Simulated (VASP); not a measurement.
# CdS (P6_3/mmc) in VASP: G0W0 quasiparticle levels with PBE

Aim: the G0W0 quasiparticle levels of CdS with PBE.

Program: VASP 6.6.1. These are calculated values, not measurements. Logs are shortened: lines on timing, memory, paths and dates and some standing lists are left out, and cuts for length are marked.

### 1 The cell of the first run

Symmetry: P6_3/mmc, No. 194, hexagonal system. The conventional cell has a = 3.841 Å, b = 3.841 Å, c = 6.445 Å, α = 90.00°, β = 90.00°, γ = 120.00°. Within 3.6 Å of Cd (site symmetry -3m) lie 6 S at 2.74 Å and 2 Cd at 3.22 Å. Within 3.6 Å of S (site symmetry -6m2) lie 6 Cd at 2.74 Å.

### 2 G0W0 quasiparticle levels, PBE

POSCAR reads:

```
CdS
1.0
    3.8410415740      0.0000000000      0.0000000000
   -1.9205207870      3.3264395801      0.0000000000
    0.0000000000      0.0000000000      6.4452706236
Cd S
2 2
Direct
    0.0000000000      0.0000000000      0.0000000000
    0.0000000000      0.0000000000      0.5000000000
    0.3333333333      0.6666666667      0.2500000000
    0.6666666667      0.3333333333      0.7500000000
```

INCAR.step1 reads:

```
SYSTEM = CdS
  ALGO = Normal
  EDIFF = 1E-8
  ENCUT = 500
  GGA = PE
  ISMEAR = 0
  LASPH = .TRUE.
  LCHARG = .FALSE.
  LREAL = .FALSE.
  LWAVE = .TRUE.
  NELM = 100
  PREC = Accurate
  SIGMA = 0.01
```

INCAR.step2 reads:

```
SYSTEM = CdS
  ALGO = Exact
  EDIFF = 1E-8
  ENCUT = 500
  GGA = PE
  ISMEAR = 0
  ISTART = 1
  LASPH = .TRUE.
  LCHARG = .FALSE.
  LOPTICS = .TRUE.
  LREAL = .FALSE.
  LWAVE = .TRUE.
  NBANDS = 233
  NELM = 1
  PREC = Accurate
  SIGMA = 0.01
```

INCAR.step3 reads:

```
SYSTEM = CdS
  ALGO = EVGW0
  EDIFF = 1E-8
  ENCUT = 500
  ENCUTGW = 60
  GGA = PE
  ISMEAR = 0
  ISTART = 1
  LASPH = .TRUE.
  LCHARG = .FALSE.
  LREAL = .FALSE.
  LWAVE = .FALSE.
  NBANDS = 233
  NBANDSGW = 26
  NELMGW = 1
  NOMEGA = 48
  PREC = Accurate
  PRECFOCK = Fast
  SIGMA = 0.01
```

KPOINTS reads:

```
k-points
0
G
  6 6 2
  0 0 0
```

Potentials or basis: VASP PAW PBE potentials, release 64 (Cd_GW, S_GW).

Run with:

```bash
> cat potpaw_PBE.64/Cd_GW/POTCAR potpaw_PBE.64/S_GW/POTCAR > POTCAR
> cp INCAR.step1 INCAR
> mpirun -np 1 vasp_std > vasp.out
> cp INCAR.step2 INCAR
> mpirun -np 1 vasp_std > vasp.out
> cp INCAR.step3 INCAR
> mpirun -np 1 vasp_std > vasp.out
```

OUTCAR:

```text
SYSTEM = CdS
   EDIFF = 1E-8
   ENCUT = 500
   ENCUTGW = 60
   GGA = PE
   ISMEAR = 0
   ISTART = 1
   LASPH = .TRUE.
   LREAL = .FALSE.
   NELMGW = 1
   PREC = Accurate
   PRECFOCK = Fast

 ion  position               nearest neighbor table
   1  0.000  0.000  0.000-   3 2.74   4 2.74   4 2.74   3 2.74   4 2.74   3 2.74   2 3.22   2 3.22

   2  0.000  0.000  0.500-   3 2.74   4 2.74   4 2.74   3 2.74   4 2.74   3 2.74   1 3.22   1 3.22

   3  0.333  0.667  0.250-   1 2.74   2 2.74   1 2.74   2 2.74   1 2.74   2 2.74
   4  0.667  0.333  0.750-   1 2.74   2 2.74   1 2.74   2 2.74   1 2.74   2 2.74

  LATTYP: Found a hexagonal cell.
 ALAT       =     3.8410415740
 C/A-ratio  =     1.6780007452

  Lattice vectors:

 A1 = (   3.8410415740,   0.0000000000,   0.0000000000)
 A2 = (  -1.9205207870,   3.3264395801,   0.0000000000)
 A3 = (   0.0000000000,   0.0000000000,   6.4452706236)

Analysis of symmetry for initial positions (statically):
=====================================================================
 Subroutine PRICEL returns:
 Original cell was already a primitive cell.

 Routine SETGRP: Setting up the symmetry group for a
 hexagonal supercell.

 Subroutine GETGRP returns: Found 24 space group operations
 (whereof 12 operations were pure point group operations)
 out of a pool of 24 trial point group operations.

The static configuration has the point symmetry D_3d.
 The point group associated with its full space group is D_6h.

Analysis of symmetry for dynamics (positions and initial velocities):
=====================================================================
 Subroutine PRICEL returns:
 Original cell was already a primitive cell.

 Routine SETGRP: Setting up the symmetry group for a
 hexagonal supercell.

 Subroutine GETGRP returns: Found 24 space group operations
 (whereof 12 operations were pure point group operations)
 out of a pool of 24 trial point group operations.

The dynamic configuration has the point symmetry D_3d.
 The point group associated with its full space group is D_6h.

 Subroutine INISYM returns: Found 24 space group operations
 (whereof 12 operations are pure point group operations),
 and found     1 'primitive' translations

----------------------------------------------------------------------------------------

                                     Primitive cell

  volume of cell :      82.3512

  direct lattice vectors                    reciprocal lattice vectors
     3.841041574  0.000000000  0.000000000     0.260346050  0.150310862  0.000000000
    -1.920520787  3.326439580  0.000000000     0.000000000  0.300621724  0.000000000
     0.000000000  0.000000000  6.445270624     0.000000000  0.000000000  0.155152523

  length of vectors
     3.841041574  3.841041574  6.445270624     0.300621724  0.300621724  0.155152523

  position of ions in fractional coordinates (direct lattice)
     0.000000000  0.000000000  0.000000000
     0.000000000  0.000000000  0.500000000
     0.333333333  0.666666667  0.250000000
     0.666666667  0.333333333  0.750000000

  ion indices of the primitive-cell ions
   primitive index   ion index
                 1           1
                 2           2
                 3           3
                 4           4

----------------------------------------------------------------------------------------

 KPOINTS: k-points

Automatic generation of k-mesh.
 Grid dimensions read from file:
 generate k-points for:    6    6    2

 Generating k-lattice:

  Cartesian coordinates                     Fractional coordinates (reciprocal lattice)
     0.043391008  0.025051810  0.000000000     0.166666667  0.000000000  0.000000000
     0.000000000  0.050103621  0.000000000     0.000000000  0.166666667  0.000000000
     0.000000000  0.000000000  0.077576262     0.000000000  0.000000000  0.500000000

  Length of vectors
     0.050103621  0.050103621  0.077576262

  Shift w.r.t. Gamma in fractional coordinates (k-lattice)
     0.000000000  0.000000000  0.000000000

 Subroutine IBZKPT returns following result:
 ===========================================

 Found     14 irreducible k-points:

 Following reciprocal coordinates:
            Coordinates               Weight
  0.000000  0.000000  0.000000      1.000000
  0.166667  0.000000  0.000000      6.000000
  0.333333  0.000000  0.000000      6.000000
  0.500000  0.000000  0.000000      3.000000
  0.166667  0.166667  0.000000      6.000000
  0.333333  0.166667  0.000000     12.000000
  0.333333  0.333333  0.000000      2.000000
  0.000000  0.000000  0.500000      1.000000
  0.166667  0.000000  0.500000      6.000000
  0.333333  0.000000  0.500000      6.000000
  0.500000  0.000000  0.500000      3.000000
  0.166667  0.166667  0.500000      6.000000
  0.333333  0.166667  0.500000     12.000000
  0.333333  0.333333  0.500000      2.000000
   k-points           NKPTS =     14   k-points in BZ     NKDIM =     72   number of bands    NBANDS=    233
   number of dos      NEDOS =    301   number of ions     NIONS =      4
   total plane-waves  NPLWV =  37632
   dimension x,y,z NGX =    28 NGY =   28 NGZ =   48
   dimension x,y,z NGXF=    56 NGYF=   56 NGZF=   96
   ions per type =               2   2
   NGX,Y,Z   is equivalent  to a cutoff of  12.12, 12.12, 12.38 a.u.
   NGXF,Y,Z  is equivalent  to a cutoff of  24.24, 24.24, 24.76 a.u.
 SYSTEM =  CdS
   PREC   = accura    normal or accurate (medium, high low for compatibility)
   ISTART =      1    job   : 0-new  1-cont  2-samecut
   ICHARG =      0    charge: 1-file 2-atom 10-const
   ISPIN  =      1    spin polarized calculation?
   LNONCOLLINEAR =      F non collinear calculations
   LSORBIT =      F    spin-orbit coupling
   LASPH  =      T    aspherical Exc in radial PAW
   ENCUT  =  500.0 eV  36.75 Ry    6.06 a.u.   7.00  7.00 11.75*2*pi/ulx,y,z
   NELM   =     60;   NELMIN=  2; NELMDL=  0     # of ELM steps
   EDIFF  = 0.1E-07   stopping-criterion for ELM
   LREAL  =      F    real-space projection
   EDIFFG = 0.1E-06   stopping-criterion for IOM
   NSW    =      0    number of steps for IOM
   IBRION =     -1    ionic relax: 0-MD 1-quasi-New 2-CG
   NFREE  =      0    steps in history (QN), initial steepest desc. (CG)
   ISIF   =      0    stress and relaxation
   ISYM   =      3    0-nonsym 1-usesym 2-fastsym
   POTIM  = 0.5000    time-step for ionic-motion
   TEBEG  =    0.0;   TEEND  =   0.0 temperature during run
   PSTRESS=    0.0 pullay stress
   NELECT =      36.0000    total number of electrons
   NUPDOWN=      -1.0000    fix difference up-down
   EMIN   =  10.00;   EMAX   =-10.00  energy-range for DOS
   EFERMI =   0.00;   METHOD = LEGACY
   ISMEAR =     0;   SIGMA  =   0.01  broadening in eV -4-tet -1-fermi 0-gaus
   EFERMI_NEDOS =   21; number of points for ismear=-14 and -15
   IALGO  =     38    algorithm
   IMIX   =      4    mixing-type and parameters
     AMIX     =   0.40;   BMIX     =  1.00
     AMIX_MAG =   1.60;   BMIX_MAG =  1.00
  volume/ion in A,a.u.               =      20.59       138.93
  Fermi-wavevector in a.u.,A,eV,Ry     =   1.242469  2.347927 21.003727  1.543730
  Thomas-Fermi vector in A             =   2.376823
   LORBIT       =      0    0 simple, 1 ext, 2 COOP (PROOUT), +10 PAW based schemes
   GGA     = PE    functional components
   LHFCALC =     T    Hartree Fock is set to
   PRECFOCK=fast      Normal, Fast or Accurate (Low or Medium for compatibility)
   ENCUT4O =  -1.0   cutoff for four orbital integrals eV
   NKREDX  =     1    reduce k-point grid by
   NKREDY  =     1    reduce k-point grid by
   NKREDZ  =     1    reduce k-point grid by
   AEXX    =    1.0000 exact exchange contribution
   HFSCREEN=    0.0000 screening length (either q_TF or 0.3 A-1)
   HFSCREENC=   0.0000 screening length for correlation (either q_TF or 0.3 A-1)
   ENCUTFOCK=  -1.0 apply spherical cutoff to Coloumb kernel
   IVDW    =     0    specifies the selected vdW correction
   LEPSILON=     F    determine dielectric tensor
   LRPA    =     F    only Hartree local field effects (RPA)
   LRPAFORCE           =     F    calculate RPA forces
   ENCUTGW             =  60.0    cutoff for response function in eV
   ENCUTGWSOFT         =  48.0    soft cutoff for Coulomb kernel in GW response function in eV
   ENCUTLF             =  -1.0    cutoff for local field effects
   NELMGW              =     1    number of iterations in solving QP/BSE equation
   NELMHF              =     1    number of iterations in the inner HF iteration
   NKREDLFX            =     1    NKREDLFY  =   1   NKREDLFZ  =   1
 non-spin polarized calculation
 Gauss-broadening in eV      SIGMA  =   0.01
  energy-cutoff  :      500.00
  volume of cell :       82.35
 maximum number of plane-waves:      2112
 NGX is ok and might be reduce to    28
  NGX = 16; NGY = 16; NGZ = 28
   NGX = 13   NGY = 13   NGZ = 23
 maximum number of plane-waves:        99
 NGX is ok and might be reduce to    10

 QP shifts <psi_nk| G(iteration)W_0 |psi_nk>: iteration 1
 for sc-GW calculations column KS-energies equals QP-energies in previous step
 and V_xc(KS)=  KS-energies - (<T + V_ion + V_H > + <T+V_H+V_ion>^1  + <V_x>^1)

 k-point   1 :       0.0000    0.0000    0.0000
  band No.  KS-energies  QP-energies   sigma(KS)   V_xc(KS)     V^pw_x(r,r')   Z            occupation Imag(sigma)

      1      -8.3133      -8.3987     -12.8403     -12.7047     -20.6921       0.6297       2.0000       1.2078
      2      -7.2440      -7.2432     -13.4322     -13.4334     -21.0845       0.6528       2.0000       1.0995
      3      -3.5796      -5.3136     -17.5509     -15.1073     -22.8653       0.7096       2.0000       0.2133
      4      -3.5232      -5.2009     -17.5501     -15.1827     -23.0438       0.7087       2.0000       0.2852
      5      -3.5232      -5.2009     -17.5501     -15.1827     -23.0438       0.7087       2.0000       0.2852
      6      -3.2213      -4.8163     -16.8156     -14.5871     -21.9683       0.7157       2.0000       0.2866
[... 18 lines left out ...]
     25      13.5729      14.0136     -10.1266     -10.7098      -4.7035       0.7557       0.0000      -0.2134
     26      13.5729      14.0136     -10.1266     -10.7098      -4.7035       0.7557       0.0000      -0.2134

 k-point   2 :       0.1667    0.0000    0.0000
  band No.  KS-energies  QP-energies   sigma(KS)   V_xc(KS)     V^pw_x(r,r')   Z            occupation Imag(sigma)

      1      -8.1043      -8.1856     -12.9424     -12.8147     -20.7350       0.6365       2.0000       1.1911
      2      -7.2602      -7.3111     -13.5954     -13.5173     -21.2234       0.6514       2.0000       1.0719
      3      -3.5686      -5.3015     -17.5456     -15.1093     -22.8576       0.7113       2.0000       0.2152
      4      -3.5117      -5.1944     -17.5721     -15.2013     -23.0662       0.7097       2.0000       0.2844
      5      -3.3039      -4.9326     -17.4498     -15.1575     -22.8846       0.7105       2.0000       0.2852
      6      -3.2543      -4.9838     -17.6945     -15.2748     -23.0393       0.7147       2.0000       0.2421
[... 348 lines left out ...]
     25      13.4368      13.8203     -10.3847     -10.8993      -5.2232       0.7453       0.0000      -0.1857
     26      13.4368      13.8203     -10.3847     -10.8993      -5.2232       0.7453       0.0000      -0.1857

 k-point  14 :       0.3333    0.3333    0.5000
  band No.  KS-energies  QP-energies   sigma(KS)   V_xc(KS)     V^pw_x(r,r')   Z            occupation Imag(sigma)

      1      -7.2376      -7.3523     -13.8214     -13.6464     -21.4109       0.6553       2.0000       1.0423
      2      -7.2376      -7.3523     -13.8214     -13.6464     -21.4109       0.6553       2.0000       1.0423
      3      -3.4641      -5.1392     -17.5300     -15.1709     -23.0032       0.7101       2.0000       0.2857
      4      -3.4641      -5.1392     -17.5300     -15.1709     -23.0032       0.7101       2.0000       0.2857
      5      -3.1744      -4.9111     -17.6481     -15.2207     -22.9130       0.7154       2.0000       0.2210
      6      -3.1744      -4.9111     -17.6481     -15.2207     -22.9130       0.7154       2.0000       0.2210
[... 18 lines left out ...]
     25      13.1416      13.4454      -9.9293     -10.3325      -4.9981       0.7537       0.0000      -0.1413
     26      13.1416      13.4454      -9.9293     -10.3325      -4.9981       0.7537       0.0000      -0.1413
```

Run time: 59 min. Hardware: 1 thread of Intel Xeon 8259CL, shared host; peak memory 1.5 GiB.

Results:

```
Quasiparticle gap                                   : 1.21 eV
Least direct quasiparticle gap                      : 1.21 eV
Band gap of the starting levels on the mesh         : 0.63 eV
Least direct gap of the starting levels on the mesh : 0.63 eV
```

Caveat: the k points lie up to 0.49 Å⁻¹ apart; bands, screening cutoff and mesh are small and nothing is extrapolated, so the quasiparticle values aren't converged.
